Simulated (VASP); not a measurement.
# WF4 in VASP: single point with PBE

Aim: the single point of WF4 with PBE.

Everything below comes from runs of VASP 6.6.1. Logs are shortened: lines on timing, memory, paths and dates and some standing lists are left out, and cuts for length are marked.

**1. The cell of the first run**

The cell holds a molecule in a box, 5 atoms: a = 12.600 Å, b = 12.600 Å, c = 9.710 Å, α = 90.00°, β = 90.00°, γ = 90.00°.

**2. Single point, PBE**

The input, INCAR:

```
SYSTEM = WF4
PREC     = Accurate       ! precision mode
ENCUT    = 1010           ! plane-wave cutoff, eV
EDIFF    = 1E-6           ! SCF threshold, eV
ISMEAR   = 0              ! smearing method
SIGMA    = 0.01           ! smearing width, eV
LREAL    = .FALSE.        ! projectors in reciprocal space
LASPH    = .TRUE.         ! aspherical terms in the spheres
NELM     = 120            ! most SCF steps
ALGO     = Normal         ! electronic algorithm
ISIF     = 2              ! what is computed and relaxed
LWAVE    = .FALSE.        ! write WAVECAR
LCHARG   = .FALSE.        ! write CHGCAR
GGA      = PE             ! functional
NBANDS   = 29             ! bands
GGA_COMPAT= .FALSE.      
NELMDL   = -8
```

The input, KPOINTS:

```
regular mesh
0
G
  1 1 1
  0 0 0
```

The input, POSCAR:

```
WF4
1.0
   12.6000000000      0.0000000000      0.0000000000
    0.0000000000     12.6000000000      0.0000000000
    0.0000000000      0.0000000000      9.7100000000
W F
1 4
Direct
    0.4998452400      0.4998452400      0.4998537600
    0.6425476200      0.4998452400      0.5362677700
    0.4998452400      0.6425476200      0.4634397500
    0.3571428600      0.4998452400      0.5362677700
    0.4998452400      0.3571428600      0.4634397500
```

Potentials or basis: VASP PAW PBE potentials, release 64 (W_sv, F_h).

Run with:

```
cat potpaw_PBE.64/W_sv/POTCAR potpaw_PBE.64/F_h/POTCAR > POTCAR
mpirun -np 1 vasp_gam > vasp.out
```

OUTCAR:

```text
SYSTEM = WF4
   PREC = Accurate
   ENCUT = 1010
   EDIFF = 1E-6
   ISMEAR = 0
   LREAL = .FALSE.
   LASPH = .TRUE.
   NELM = 120
   ISIF = 2
   GGA = PE
   NELMDL = -8

 ion  position               nearest neighbor table
   1  0.500  0.500  0.500-   4 1.83   5 1.83   2 1.83   3 1.83
   2  0.643  0.500  0.536-   1 1.83
   3  0.500  0.643  0.463-   1 1.83
   4  0.357  0.500  0.536-   1 1.83
   5  0.500  0.357  0.463-   1 1.83

  LATTYP: Found a simple tetragonal cell.
 ALAT       =    12.6000000000
 C/A-ratio  =     0.7706349206

  Lattice vectors:

 A1 = (  12.6000000000,   0.0000000000,   0.0000000000)
 A2 = (   0.0000000000,  12.6000000000,   0.0000000000)
 A3 = (   0.0000000000,   0.0000000000,   9.7100000000)

Analysis of symmetry for initial positions (statically):
=====================================================================
 Subroutine PRICEL returns:
 Original cell was already a primitive cell.

 Routine SETGRP: Setting up the symmetry group for a
 simple tetragonal supercell.

 Subroutine GETGRP returns: Found  8 space group operations
 (whereof  1 operations were pure point group operations)
 out of a pool of 16 trial point group operations.

The static configuration has the point symmetry C_1 .
 The point group associated with its full space group is D_2d.

Analysis of symmetry for dynamics (positions and initial velocities):
=====================================================================
 Subroutine PRICEL returns:
 Original cell was already a primitive cell.

 Routine SETGRP: Setting up the symmetry group for a
 simple tetragonal supercell.

 Subroutine GETGRP returns: Found  8 space group operations
 (whereof  1 operations were pure point group operations)
 out of a pool of 16 trial point group operations.

The dynamic configuration has the point symmetry C_1 .
 The point group associated with its full space group is D_2d.

 Subroutine INISYM returns: Found  8 space group operations
 (whereof  1 operations are pure point group operations),
 and found     1 'primitive' translations

----------------------------------------------------------------------------------------

                                     Primitive cell

  volume of cell :    1541.5596

  direct lattice vectors                    reciprocal lattice vectors
    12.600000000  0.000000000  0.000000000     0.079365079  0.000000000  0.000000000
     0.000000000 12.600000000  0.000000000     0.000000000  0.079365079  0.000000000
     0.000000000  0.000000000  9.710000000     0.000000000  0.000000000  0.102986612

  length of vectors
    12.600000000 12.600000000  9.710000000     0.079365079  0.079365079  0.102986612

  position of ions in fractional coordinates (direct lattice)
     0.499845240  0.499845240  0.499853760
     0.642547620  0.499845240  0.536267770
     0.499845240  0.642547620  0.463439750
     0.357142860  0.499845240  0.536267770
     0.499845240  0.357142860  0.463439750

  ion indices of the primitive-cell ions
   primitive index   ion index
                 1           1
                 2           2
                 3           3
                 4           4
                 5           5

----------------------------------------------------------------------------------------

 KPOINTS: regular mesh

Automatic generation of k-mesh.
 Grid dimensions read from file:
 generate k-points for:    1    1    1

 Generating k-lattice:

  Cartesian coordinates                     Fractional coordinates (reciprocal lattice)
     0.079365079  0.000000000  0.000000000     1.000000000  0.000000000  0.000000000
     0.000000000  0.079365079  0.000000000     0.000000000  1.000000000  0.000000000
     0.000000000  0.000000000  0.102986612     0.000000000  0.000000000  1.000000000

  Length of vectors
     0.079365079  0.079365079  0.102986612

  Shift w.r.t. Gamma in fractional coordinates (k-lattice)
     0.000000000  0.000000000  0.000000000

 Subroutine IBZKPT returns following result:
 ===========================================

 Found      1 irreducible k-points:

 Following reciprocal coordinates:
            Coordinates               Weight
  0.000000  0.000000  0.000000      1.000000
   k-points           NKPTS =      1   k-points in BZ     NKDIM =      1   number of bands    NBANDS=     29
   number of dos      NEDOS =    301   number of ions     NIONS =      5
   total plane-waves  NPLWV = ******
   dimension x,y,z NGX =   140 NGY =  140 NGZ =  108
   dimension x,y,z NGXF=   280 NGYF=  280 NGZF=  216
   ions per type =               1   4
   NGX,Y,Z   is equivalent  to a cutoff of  18.47, 18.47, 18.49 a.u.
   NGXF,Y,Z  is equivalent  to a cutoff of  36.94, 36.94, 36.98 a.u.
 SYSTEM =  WF4
   PREC   = accura    normal or accurate (medium, high low for compatibility)
   ISTART =      0    job   : 0-new  1-cont  2-samecut
   ICHARG =      2    charge: 1-file 2-atom 10-const
   ISPIN  =      1    spin polarized calculation?
   LNONCOLLINEAR =      F non collinear calculations
   LSORBIT =      F    spin-orbit coupling
   LASPH  =      T    aspherical Exc in radial PAW
   ENCUT  = 1010.0 eV  74.23 Ry    8.62 a.u.  32.65 32.65 25.16*2*pi/ulx,y,z
   NELM   =    120;   NELMIN=  2; NELMDL= -8     # of ELM steps
   EDIFF  = 0.1E-05   stopping-criterion for ELM
   LREAL  =      F    real-space projection
   EDIFFG = 0.1E-04   stopping-criterion for IOM
   NSW    =      0    number of steps for IOM
   IBRION =     -1    ionic relax: 0-MD 1-quasi-New 2-CG
   NFREE  =      0    steps in history (QN), initial steepest desc. (CG)
   ISIF   =      2    stress and relaxation
   ISYM   =      2    0-nonsym 1-usesym 2-fastsym
   POTIM  = 0.5000    time-step for ionic-motion
   TEBEG  =    0.0;   TEEND  =   0.0 temperature during run
   PSTRESS=    0.0 pullay stress
   NELECT =      42.0000    total number of electrons
   NUPDOWN=      -1.0000    fix difference up-down
   EMIN   =  10.00;   EMAX   =-10.00  energy-range for DOS
   EFERMI =   0.00;   METHOD = LEGACY
   ISMEAR =     0;   SIGMA  =   0.01  broadening in eV -4-tet -1-fermi 0-gaus
   EFERMI_NEDOS =   21; number of points for ismear=-14 and -15
   IALGO  =     38    algorithm
   IMIX   =      4    mixing-type and parameters
     AMIX     =   0.40;   BMIX     =  1.00
     AMIX_MAG =   1.60;   BMIX_MAG =  1.00
  volume/ion in A,a.u.               =     308.31      2080.59
  Fermi-wavevector in a.u.,A,eV,Ry     =   0.492611  0.930901  3.301672  0.242666
  Thomas-Fermi vector in A             =   1.496601
   LORBIT       =      0    0 simple, 1 ext, 2 COOP (PROOUT), +10 PAW based schemes
   GGA     = PE    functional components
   LHFCALC =     F    Hartree Fock is set to
   AEXX    =    0.0000 exact exchange contribution
   IVDW    =     0    specifies the selected vdW correction
   LEPSILON=     F    determine dielectric tensor
   LRPA    =     F    only Hartree local field effects (RPA)
 non-spin polarized calculation
 Gauss-broadening in eV      SIGMA  =   0.01
  energy-cutoff  :     1010.00
  volume of cell :     1541.56
 maximum number of plane-waves:     56124
 NGX is ok and might be reduce to   140

 number of electron      41.9999999 magnetization

 Free energy of the ion-electron system (eV)
  ---------------------------------------------------
  ext. energy  EPLUGINS =         0.00000000
  ---------------------------------------------------
  free energy    TOTEN  =       -30.70904903 eV

  energy without entropy =      -30.70904903  energy(sigma->0) =      -30.70904903

 E-fermi :  -5.2958     XC(G=0):  -0.8829

 val. band max:       -5.4851187579   @ k =   0.0000   0.0000   0.0000
 cond. band min:      -4.0511581424   @ k =   0.0000   0.0000   0.0000
 fundamental gap:      1.4339606156
 Fermi energy:        -5.2958134855

 k-point     1 :       0.0000    0.0000    0.0000
  band No.  band energies     occupation
      1     -81.6323      2.00000
      2     -46.3324      2.00000
      3     -46.3324      2.00000
      4     -45.1153      2.00000
      5     -30.3922      2.00000
      6     -30.2726      2.00000
      7     -29.4683      2.00000
      8     -29.4683      2.00000
      9     -13.4856      2.00000
     10     -12.9389      2.00000
     11     -12.8187      2.00000
     12     -11.9400      2.00000
     13     -11.9400      2.00000
     14     -11.1458      2.00000
     15     -11.1458      2.00000
     16     -11.1189      2.00000
     17     -10.9082      2.00000
     18     -10.6769      2.00000
     19     -10.6769      2.00000
     20     -10.2396      2.00000
     21      -5.4851      2.00000
     22      -4.0512      0.00000
     23      -4.0512      0.00000
     24      -3.7954      0.00000
     25      -0.4656      0.00000
     26      -0.3024      0.00000
     27       0.5509      0.00000
     28       0.5509      0.00000
     29       0.7823      0.00000

------------------------ aborting loop because EDIFF is reached ----------------------------------------

  FORCE on cell =-STRESS in cart. coord.  units (eV):
  Direction    XX          YY          ZZ          XY          YZ          ZX
  --------------------------------------------------------------------------------------
  -------------------------------------------------------------------------------------
  Total        1.6685118      1.6685118     -0.0140551      0.0000000      0.0000000      0.0000000
  in kB        1.7341216      1.7341216     -0.0146078      0.0000000      0.0000000      0.0000000
  external PRESSURE =       1.1512118 kB  Pullay stress =       0.0000000 kB

 VOLUME and BASIS-vectors are now :
 -----------------------------------------------------------------------------
  energy-cutoff  :     1010.00
  volume of cell :     1541.56
      direct lattice vectors                 reciprocal lattice vectors
    12.600000000  0.000000000  0.000000000     0.079365079  0.000000000  0.000000000
     0.000000000 12.600000000  0.000000000     0.000000000  0.079365079  0.000000000
     0.000000000  0.000000000  9.710000000     0.000000000  0.000000000  0.102986612

 POSITION                                       TOTAL-FORCE (eV/Angst)
 -----------------------------------------------------------------------------------
      6.29805      6.29805      4.85358        -0.000000      0.000000     -0.000000
      8.09610      6.29805      5.20716         0.475454      0.000000      0.045446
      6.29805      8.09610      4.50000        -0.000000      0.475454     -0.045446
      4.50000      6.29805      5.20716        -0.475454      0.000000      0.045446
      6.29805      4.50000      4.50000        -0.000000     -0.475454     -0.045446
 -----------------------------------------------------------------------------------
    total drift:                                0.000087      0.000087      0.000050

  FREE ENERGIE OF THE ION-ELECTRON SYSTEM (eV)
  ---------------------------------------------------
  free  energy   TOTEN  =       -30.7090490303 eV

  energy  without entropy=      -30.7090490303  energy(sigma->0) =      -30.70904903
```

It took 5.7 min on 1 thread of Intel Xeon 6975P-C (Granite Rapids), shared host; peak memory 3 GiB.

Results:

```yaml
Free_energy: -30.7090 eV
Largest_force: 0.478 eV/Å
Gap_between_the_frontier_levels: 1.43 eV
```

Forces on the atoms (eV/Å):
```
W    0.000  0.000  0.000
F    0.475  0.000  0.045
F    0.000  0.475 -0.045
F   -0.475  0.000  0.045
F    0.000 -0.475 -0.045
```

Caveat: spin-orbit coupling is left out, which moves the levels of the heavy elements.
